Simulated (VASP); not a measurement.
Set up this calculation in VASP 6.6.1, as the native input.

| Item | Value |
| --- | --- |
| Task | single point |
| Functional | PBE |
| Potentials or basis | VASP PAW PBE potentials, release 64 (Al, O) |
| Cutoff | 520 eV |
| k mesh | 4 × 4 × 4 |
| Occupations | fermi-dirac, width 0.17 eV |
| Spin | no spin polarisation |
| Dipole correction | no |
| Further INCAR settings | LREAL = Auto; ALGO = Normal; EDIFF = 1e-07; NBANDS = 64 |

The structure of Al2O3 lies in POSCAR:

```
Al2O3
1.0
   -2.4537300000     -1.4166620000      8.9340400000
    2.4537300000     -1.4166620000      8.9340400000
    0.0000000000      2.8333230000      8.9340400000
Al O
8 12
Direct
    0.1914124436      0.1661447899      0.1747551358
    0.0941787858      0.0674439780      0.0519760112
    0.3119428172      0.3025693328      0.3408563060
    0.4496286438      0.4073257009      0.3978419177
    0.6990176836      0.6641320197      0.6558808809
    0.5684455471      0.5882521273      0.5445371533
    0.8265898519      0.8139967793      0.8089994463
    0.9274574925      0.9515840263      0.8958621082
    0.9627626527      0.2999350393      0.5834547765
    0.6633191094      0.9422006489      0.2715817546
    0.3873594242      0.6324556655      0.8455560078
    0.5926658598      0.1636455520      0.8580870015
    0.8848579064      0.5333114852      0.1981654357
    0.1905662264      0.8898689207      0.5239118224
    0.4230836713      0.8250838913      0.1230821744
    0.1285892374      0.4191265011      0.7982598784
    0.8291739020      0.1074971079      0.4142295905
    0.1214027700      0.6589924803      0.3152680778
    0.3607601999      0.0989139495      0.6589798974
    0.6916662402      0.3703187407      0.0436850183
```

The input as run:

INCAR

```
SYSTEM = Al2O3
ALGO = Normal
EDIFF = 1E-7
ENCUT = 520
GGA = PE
ISIF = 2
ISMEAR = -1
LASPH = .True.
LCHARG = .False.
LREAL = Auto
LWAVE = .False.
NBANDS = 64
NELM = 60
PREC = Accurate
SIGMA = 0.17
```

KPOINTS

```
k-points
0
Gamma
  4 4 4
  0 0 0
```

Potentials or basis: VASP PAW PBE potentials, release 64 (Al, O).

Run with:

```bash
$ cat potpaw_PBE.64/Al/POTCAR potpaw_PBE.64/O/POTCAR > POTCAR
$ mpirun -np 1 vasp_std > vasp.out
```

Results of the run:

The pressure is -5.9 GPa and the largest force is 4.801 eV/Å. The band gap on the k mesh is 4.57 eV.

Caveat: the cell stands under tension; forces of over 1 eV/Å act on the atoms, so gaps and moduli don't describe the material at rest.

Wall time 51 min on 1 thread of Oxide Virtual Turin-like Processor, on a shared host, peak memory 0.77 GiB.
